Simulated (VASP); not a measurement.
# SiS2 (P1) in VASP: a series of runs

Aim: see how the results for SiS2 move with the level of theory and the settings. Levels: PBE, r2SCAN. Tasks: single point.

Everything below comes from runs of VASP 6.6.1. Logs are shortened: lines on timing, memory, paths and dates and some standing lists are left out, and cuts for length are marked.

## Step 1: The cell of the first run

The typed cell holds 3 atoms: a = 6.306 Å, b = 6.278 Å, c = 6.292 Å, α = 28.98°, β = 30.44°, γ = 29.72°.

## Step 2: Single point, PBE (shear xy strain +5.8%)

The input, INCAR:

```
SYSTEM = SiS2
  PREC = Accurate
  ENCUT = 520
  EDIFF = 1E-7
  ISMEAR = -1
  SIGMA = 0.02
  LREAL = .False.
  LASPH = .True.
  NELM = 100
  ALGO = Normal
  ISIF = 2
  LWAVE = .False.
  LCHARG = .False.
  GGA = PE
  NBANDS = 15
```

The input, KPOINTS:

```
regular mesh
0
Gamma
  10 10 10
  0 0 0
```

The input, POSCAR:

```
SiS2
1.0
    1.6402750793      0.9782030282      6.0099436450
   -1.5862528136      0.8846337193      6.0099436450
   -0.0540222657     -1.8628367475      6.0099436450
Si S
1 2
Direct
    0.2220765632     -0.1110624162     -0.1110222875
    0.6262759579      0.2965701536      0.2960244510
   -0.1816858545      0.4811589293      0.4816645032
```

Potentials or basis: VASP PAW PBE potentials, release 64 (Si, S).

Started as:

```sh
$ cat potpaw_PBE.64/Si/POTCAR potpaw_PBE.64/S/POTCAR > POTCAR
$ mpirun -np 1 vasp_std > vasp.out
```

OUTCAR:

```text
SYSTEM = SiS2
   PREC = Accurate
   ENCUT = 520
   EDIFF = 1E-7
   ISMEAR = -1
   LREAL = .False.
   LASPH = .True.
   NELM = 100
   ISIF = 2
   GGA = PE

 ion  position               nearest neighbor table
   1  0.222  0.889  0.889-   3 2.24   2 2.24   3 2.28   2 2.28   2 2.32   3 2.32
   2  0.626  0.297  0.296-   1 2.24   1 2.28   1 2.32
   3  0.818  0.481  0.482-   1 2.24   1 2.28   1 2.32

  LATTYP: Found a triclinic cell.
 ALAT       =     3.2278843627
 B/A-ratio  =     1.0247864489
 C/A-ratio  =     1.9450483979
 COS(alpha) =     0.0083928314
 COS(beta)  =     0.2484621523
 COS(gamma) =     0.5368799192

  Lattice vectors:

 A1 = (  -3.2265278929,  -0.0935693089,   0.0000000000)
 A2 = (  -1.6942973450,  -2.8410397757,   0.0000000000)
 A3 = (  -1.5862528136,   0.8846337193,   6.0099436450)

Analysis of symmetry for initial positions (statically):
=====================================================================
 Subroutine PRICEL returns:
 Original cell was already a primitive cell.

 Routine SETGRP: Setting up the symmetry group for a
 triclinic supercell.

 Subroutine GETGRP returns: Found  1 space group operations
 (whereof  1 operations were pure point group operations)
 out of a pool of  2 trial point group operations.

The static configuration has the point symmetry C_1 .

Analysis of symmetry for dynamics (positions and initial velocities):
=====================================================================
 Subroutine PRICEL returns:
 Original cell was already a primitive cell.

 Routine SETGRP: Setting up the symmetry group for a
 triclinic supercell.

 Subroutine GETGRP returns: Found  1 space group operations
 (whereof  1 operations were pure point group operations)
 out of a pool of  2 trial point group operations.

The dynamic configuration has the point symmetry C_1 .

 Subroutine INISYM returns: Found  1 space group operations
 (whereof  1 operations are pure point group operations),
 and found     1 'primitive' translations

----------------------------------------------------------------------------------------

                                     Primitive cell

  volume of cell :      54.1385

  direct lattice vectors                    reciprocal lattice vectors
     1.640275079  0.978203028  6.009943645     0.304997970  0.170093623  0.055463637
    -1.586252814  0.884633719  6.009943645    -0.315385142  0.188084734  0.055463637
    -0.054022266 -1.862836748  6.009943645     0.010387172 -0.358178357  0.055463637

  length of vectors
     6.306092777  6.278391308  6.292257287     0.353598384  0.371375645  0.362595979

  position of ions in fractional coordinates (direct lattice)
     0.222076563  0.888937584  0.888977713
     0.626275958  0.296570154  0.296024451
     0.818314145  0.481158929  0.481664503

  ion indices of the primitive-cell ions
   primitive index   ion index
                 1           1
                 2           2
                 3           3

----------------------------------------------------------------------------------------

 KPOINTS: regular mesh

Automatic generation of k-mesh.
 Grid dimensions read from file:
 generate k-points for:   10   10   10

 Generating k-lattice:

  Cartesian coordinates                     Fractional coordinates (reciprocal lattice)
     0.030499797  0.017009362  0.005546364     0.100000000  0.000000000  0.000000000
    -0.031538514  0.018808473  0.005546364     0.000000000  0.100000000 -0.000000000
     0.001038717 -0.035817836  0.005546364     0.000000000  0.000000000  0.100000000

  Length of vectors
     0.035359838  0.037137565  0.036259598

  Shift w.r.t. Gamma in fractional coordinates (k-lattice)
     0.000000000  0.000000000  0.000000000

 Subroutine IBZKPT returns following result:
 ===========================================

 Found    504 irreducible k-points:

 Following reciprocal coordinates:
            Coordinates               Weight
  0.000000  0.000000  0.000000      1.000000
  0.100000  0.000000 -0.000000      2.000000
  0.200000  0.000000 -0.000000      2.000000
  0.300000  0.000000  0.000000      2.000000
  0.400000  0.000000 -0.000000      2.000000
  0.500000  0.000000 -0.000000      1.000000
[... 16 lines left out ...]
 -0.400000  0.200000  0.000000      2.000000
 -0.300000  0.200000  0.000000      2.000000
 [... further k-points ...]
   k-points           NKPTS =    504   k-points in BZ     NKDIM =    504   number of bands    NBANDS=     15
   number of dos      NEDOS =    301   number of ions     NIONS =      3
   total plane-waves  NPLWV = 110592
   dimension x,y,z NGX =    48 NGY =   48 NGZ =   48
   dimension x,y,z NGXF=    96 NGYF=   96 NGZF=   96
   ions per type =               1   2
   NGX,Y,Z   is equivalent  to a cutoff of  12.65, 12.71, 12.68 a.u.
   NGXF,Y,Z  is equivalent  to a cutoff of  25.31, 25.42, 25.36 a.u.
 SYSTEM =  SiS2
   PREC   = accura    normal or accurate (medium, high low for compatibility)
   ISTART =      0    job   : 0-new  1-cont  2-samecut
   ICHARG =      2    charge: 1-file 2-atom 10-const
   ISPIN  =      1    spin polarized calculation?
   LNONCOLLINEAR =      F non collinear calculations
   LSORBIT =      F    spin-orbit coupling
   LASPH  =      T    aspherical Exc in radial PAW
   ENCUT  =  520.0 eV  38.22 Ry    6.18 a.u.  11.73 11.67 11.70*2*pi/ulx,y,z
   NELM   =    100;   NELMIN=  2; NELMDL= -5     # of ELM steps
   EDIFF  = 0.1E-06   stopping-criterion for ELM
   LREAL  =      F    real-space projection
   EDIFFG = 0.1E-05   stopping-criterion for IOM
   NSW    =      0    number of steps for IOM
   IBRION =     -1    ionic relax: 0-MD 1-quasi-New 2-CG
   NFREE  =      0    steps in history (QN), initial steepest desc. (CG)
   ISIF   =      2    stress and relaxation
   ISYM   =      2    0-nonsym 1-usesym 2-fastsym
   POTIM  = 0.5000    time-step for ionic-motion
   TEBEG  =    0.0;   TEEND  =   0.0 temperature during run
   PSTRESS=    0.0 pullay stress
   NELECT =      16.0000    total number of electrons
   NUPDOWN=      -1.0000    fix difference up-down
   EMIN   =  10.00;   EMAX   =-10.00  energy-range for DOS
   EFERMI =   0.00;   METHOD = LEGACY
   ISMEAR =    -1;   SIGMA  =   0.02  broadening in eV -4-tet -1-fermi 0-gaus
   EFERMI_NEDOS =   21; number of points for ismear=-14 and -15
   IALGO  =     38    algorithm
   IMIX   =      4    mixing-type and parameters
     AMIX     =   0.40;   BMIX     =  1.00
     AMIX_MAG =   1.60;   BMIX_MAG =  1.00
  volume/ion in A,a.u.               =      18.05       121.78
  Fermi-wavevector in a.u.,A,eV,Ry     =   1.090467  2.060684 16.178947  1.189119
  Thomas-Fermi vector in A             =   2.226692
   LORBIT       =      0    0 simple, 1 ext, 2 COOP (PROOUT), +10 PAW based schemes
   GGA     = PE    functional components
[... 5 lines left out ...]
 non-spin polarized calculation
  energy-cutoff  :      520.00
  volume of cell :       54.14
 maximum number of plane-waves:      1476
   NGX = 23   NGY = 23   NGZ = 23

 number of electron      16.0000000 magnetization

 Free energy of the ion-electron system (eV)
  ---------------------------------------------------
  ext. energy  EPLUGINS =         0.00000000
  ---------------------------------------------------
  free energy    TOTEN  =       -15.13169792 eV

  energy without entropy =      -15.13169792  energy(sigma->0) =      -15.13169792

 E-fermi :   5.7712     XC(G=0):  -9.7300

 val. band max:        5.4197967198   @ k =   0.2000   0.3000   0.3000
 cond. band min:       6.0802380162   @ k =  -0.0000   0.5000   0.0000
 fundamental gap:      0.6604412964
 Fermi energy:         5.7712165154

 k-point     1 :       0.0000    0.0000    0.0000
  band No.  band energies     occupation
      1     -10.5530      2.00000
      2      -7.6923      2.00000
      3      -1.0783      2.00000
      4       4.5116      2.00000
      5       4.5611      2.00000
      6       4.8643      2.00000
      7       5.0292      2.00000
      8       5.1742      2.00000
      9       9.4694      0.00000
     10       9.5871      0.00000
     11      10.4476      0.00000
     12      11.1675      0.00000
     13      11.9916      0.00000
     14      13.1057      0.00000
     15      14.1149      0.00000

 k-point     2 :       0.1000    0.0000   -0.0000
  band No.  band energies     occupation
      1     -10.4035      2.00000
      2      -7.5909      2.00000
      3      -0.9779      2.00000
      4       3.0474      2.00000
      5       4.3055      2.00000
      6       4.3927      2.00000
      7       4.9412      2.00000
      8       5.3823      2.00000
      9       9.6265      0.00000
     10      10.4589      0.00000
     11      10.6630      0.00000
     12      11.4020      0.00000
     13      12.3244      0.00000
     14      12.8724      0.00000
     15      14.4416      0.00000

 k-point     3 :       0.2000    0.0000   -0.0000
  band No.  band energies     occupation
      1      -9.9631      2.00000
      2      -7.3150      2.00000
      3      -0.7816      2.00000
      4       1.0949      2.00000
      5       3.0374      2.00000
      6       3.6644      2.00000
      7       4.9144      2.00000
      8       5.3455      2.00000
      9       8.7798      0.00000
     10      11.2160      0.00000
     11      11.7005      0.00000
     12      12.1001      0.00000
     13      12.2413      0.00000
     14      13.9716      0.00000
     15      15.2098      0.00000

 k-point     4 :       0.3000    0.0000    0.0000
  band No.  band energies     occupation
      1      -9.2615      2.00000
      2      -6.9783      2.00000
      3      -1.3164      2.00000
      4       0.0106      2.00000
      5       1.8653      2.00000
      6       3.0985      2.00000
      7       4.8189      2.00000
      8       5.1180      2.00000
      9       7.7941      0.00000
     10      10.8442      0.00000
     11      11.5068      0.00000
     12      12.4111      0.00000
     13      12.5993      0.00000
     14      15.3278      0.00000
     15      15.9108      0.00000
[... 307 lines left out ...]
 k-point    22 :       0.5000    0.2000    0.0000
  band No.  band energies     occupation
      1      -7.9981      2.00000
      2      -6.6791      2.00000
      3      -2.3148      2.00000
      4      -0.4149      2.00000
      5       0.8927      2.00000
      6       1.7258      2.00000
      7       3.2643      2.00000
      8       4.6343      2.00000
      9       8.5426      0.00000
     10      11.2584      0.00000
     11      12.4517      0.00000
     12      13.0056      0.00000
     13      13.4253      0.00000
     14      14.0588      0.00000
     15      15.7031      0.00000

 k-point    23 :      -0.4000    0.2000    0.0000
  band No.  band energies     occupation
      1      -7.3489      2.00000
      2      -6.8615      2.00000
      3      -2.7958      2.00000
      4      -0.4962      2.00000
      5       0.5613      2.00000
      6       1.6192      2.00000
      7       3.4177      2.00000
      8       4.4915      2.00000
      9       8.2760      0.00000
     10      11.7317      0.00000
     11      12.0776      0.00000
     12      12.5477      0.00000
     13      13.3280      0.00000
     14      14.8539      0.00000
     15      16.0842      0.00000

 k-point    24 :      -0.3000    0.2000    0.0000
  band No.  band energies     occupation
      1      -7.9374      2.00000
      2      -6.5881      2.00000
      3      -2.4230      2.00000
      4      -0.4321      2.00000
      5       0.7090      2.00000
      6       1.8778      2.00000
      7       3.1721      2.00000
      8       4.8719      2.00000
      9       8.5007      0.00000
     10      11.5879      0.00000
     11      12.2490      0.00000
     12      12.5865      0.00000
     13      13.2393      0.00000
     14      14.0812      0.00000
     15      15.0701      0.00000

 [... further k-points ...]

------------------------ aborting loop because EDIFF is reached ----------------------------------------

  FORCE on cell =-STRESS in cart. coord.  units (eV):
  Direction    XX          YY          ZZ          XY          YZ          ZX
  --------------------------------------------------------------------------------------
  -------------------------------------------------------------------------------------
  Total        2.2101939      2.4333314      2.2786494     -1.6974799      0.0037021      0.1220620
  in kB       65.4085438     72.0120815     67.4344168    -50.2352685      0.1095610      3.6123051
  external PRESSURE =      68.2850141 kB  Pullay stress =       0.0000000 kB

 VOLUME and BASIS-vectors are now :
 -----------------------------------------------------------------------------
  energy-cutoff  :      520.00
  volume of cell :       54.14
      direct lattice vectors                 reciprocal lattice vectors
     1.640275079  0.978203028  6.009943645     0.304997970  0.170093623  0.055463637
    -1.586252814  0.884633719  6.009943645    -0.315385142  0.188084734  0.055463637
    -0.054022266 -1.862836748  6.009943645     0.010387172 -0.358178357  0.055463637

 POSITION                                       TOTAL-FORCE (eV/Angst)
 -----------------------------------------------------------------------------------
     -1.09384     -0.65240     12.01984         0.004341      0.003120      0.002942
      0.54084      0.32354      7.32534         0.025678     -0.000626      0.179732
      0.55300      0.32886     10.70454        -0.030019     -0.002493     -0.182674
 -----------------------------------------------------------------------------------
    total drift:                                0.000007     -0.000003      0.000001

  FREE ENERGIE OF THE ION-ELECTRON SYSTEM (eV)
  ---------------------------------------------------
  free  energy   TOTEN  =       -15.1316979210 eV

  energy  without entropy=      -15.1316979206  energy(sigma->0) =      -15.13169792
```

Wall time 9.2 min (1 thread of Intel Xeon 6975P-C (Granite Rapids), shared host); peak memory 0.57 GiB.

Results:

```
Free energy            : -15.1317 eV
Pressure               : 6.8 GPa
Largest force          : 0.185 eV/Å
Band gap on the k mesh : 0.66 eV, indirect (least direct gap 1.65 eV)
```

Forces on the atoms (eV/Å):
```
Si   0.004  0.003  0.003
S    0.026 -0.001  0.180
S   -0.030 -0.002 -0.183
```

Levels at points of the mesh, in eV from the valence-band top:
| k point | band 4 | band 5 | band 6 | band 7 | band 8 | band 9 | band 10 | band 11 | band 12 | band 13 |
| --- | --- | --- | --- | --- | --- | --- | --- | --- | --- | --- |
| (0.00, 0.00, 0.00) | -0.91 | -0.86 | -0.56 | -0.39 | -0.25 | 4.05 | 4.17 | 5.03 | 5.75 | 6.57 |
| (0.50, 0.00, 0.00) | -6.38 | -3.50 | -2.80 | -1.11 | -0.60 | 1.38 | 4.89 | 5.41 | 6.64 | 7.51 |
| (0.00, 0.50, 0.00) | -6.28 | -3.73 | -3.25 | -1.28 | -0.99 | 0.66 | 4.42 | 4.89 | 6.82 | 6.91 |
| (0.50, 0.50, 0.00) | -6.34 | -3.35 | -2.54 | -1.95 | -0.81 | 1.38 | 4.75 | 5.06 | 6.13 | 6.70 |
| (0.00, 0.00, 0.50) | -6.34 | -3.56 | -3.07 | -1.02 | -0.94 | 1.00 | 4.88 | 4.91 | 6.77 | 7.15 |
| (0.50, 0.00, 0.50) | -6.28 | -3.75 | -2.53 | -1.96 | -1.15 | 1.02 | 4.45 | 5.17 | 6.10 | 6.32 |
| (0.00, 0.50, 0.50) | -6.39 | -2.90 | -2.62 | -1.97 | -0.48 | 1.75 | 4.92 | 4.96 | 6.34 | 7.04 |
| (0.50, 0.50, 0.50) | -2.53 | -0.92 | -0.65 | -0.45 | -0.32 | 4.13 | 4.51 | 5.07 | 5.80 | 7.70 |

Caveat: the cell differs from its parent crystal (shear xy strain +5.8%). A k mesh can miss the band edges.

## Step 3: Single point, r2SCAN (shear xy strain +5.8%)

POSCAR is that of step 2.

The input, INCAR.step1:

```
SYSTEM = SiS2
  PREC = Accurate
  ENCUT = 520
  ISMEAR = 0
  SIGMA = 0.01
  LREAL = .False.
  LASPH = .True.
  NELM = 100
  NBANDS = 15
  GGA = PE
  ALGO = Normal
  EDIFF = 1E-4
  LWAVE = .True.
  LCHARG = .False.
```

The input, INCAR.step2:

```
SYSTEM = SiS2
  PREC = Accurate
  ENCUT = 520
  EDIFF = 1E-7
  ISMEAR = 0
  SIGMA = 0.01
  LREAL = .False.
  LASPH = .True.
  NELM = 100
  ALGO = Normal
  ISIF = 2
  LWAVE = .False.
  LCHARG = .True.
  METAGGA = R2SCAN
  LMIXTAU = .True.
  LELF = .True.
  LVHAR = .True.
  NBANDS = 15
  ISTART = 1
```

KPOINTS is that of step 2.

Potentials or basis: VASP PAW PBE potentials, release 64 (Si, S).

Started as:

```sh
$ cat potpaw_PBE.64/Si/POTCAR potpaw_PBE.64/S/POTCAR > POTCAR
$ cp INCAR.step1 INCAR
$ mpirun -np 1 vasp_std > vasp.out
$ cp INCAR.step2 INCAR
$ mpirun -np 1 vasp_std > vasp.out
```

It took 36 min on 1 thread of Intel Xeon 6975P-C (Granite Rapids), shared host; peak memory 0.58 GiB.

It converged, with:

```yaml
Free_energy: -26.4988 eV
Pressure: 5.3 GPa
Largest_force: 0.073 eV/Å
Band_gap_on_the_k_mesh: 0.98 eV, indirect (least direct gap 1.98 eV)
```

Forces on the atoms (eV/Å):
```
Si   0.004  0.003  0.003
S   -0.005 -0.001 -0.073
S    0.000 -0.002  0.070
```

Stress tensor (GPa, compression positive):
```
 5.31 -5.39  0.16
-5.39  5.98  0.01
 0.16  0.01  4.66
```

Levels at points of the mesh, in eV from the valence-band top:
```
           k point  band 5  band 6  band 7  band 8  band 9  band 10  band 11  band 12
(0.00, 0.00, 0.00)   -0.90   -0.57   -0.41   -0.25    4.64     4.68     5.49     6.23
(0.50, 0.00, 0.00)   -3.62   -2.91   -1.12   -0.62    1.72     5.32     5.93     7.19
(0.00, 0.50, 0.00)   -3.89   -3.35   -1.34   -1.00    0.98     4.89     5.33     7.33
(0.50, 0.50, 0.00)   -3.49   -2.60   -2.01   -0.85    1.75     5.15     5.55     6.62
(0.00, 0.00, 0.50)   -3.69   -3.19   -1.03   -0.98    1.33     5.31     5.41     7.32
(0.50, 0.00, 0.50)   -3.91   -2.58   -2.02   -1.20    1.38     4.87     5.66     6.56
(0.00, 0.50, 0.50)   -3.02   -2.69   -2.03   -0.50    2.14     5.29     5.44     6.89
(0.50, 0.50, 0.50)   -0.97   -0.67   -0.48   -0.33    4.61     5.13     5.52     6.28
```

Caveat: the cell differs from its parent crystal (shear xy strain +5.8%); the PAW data sets were made with another functional, which shifts forces and pressure a little.
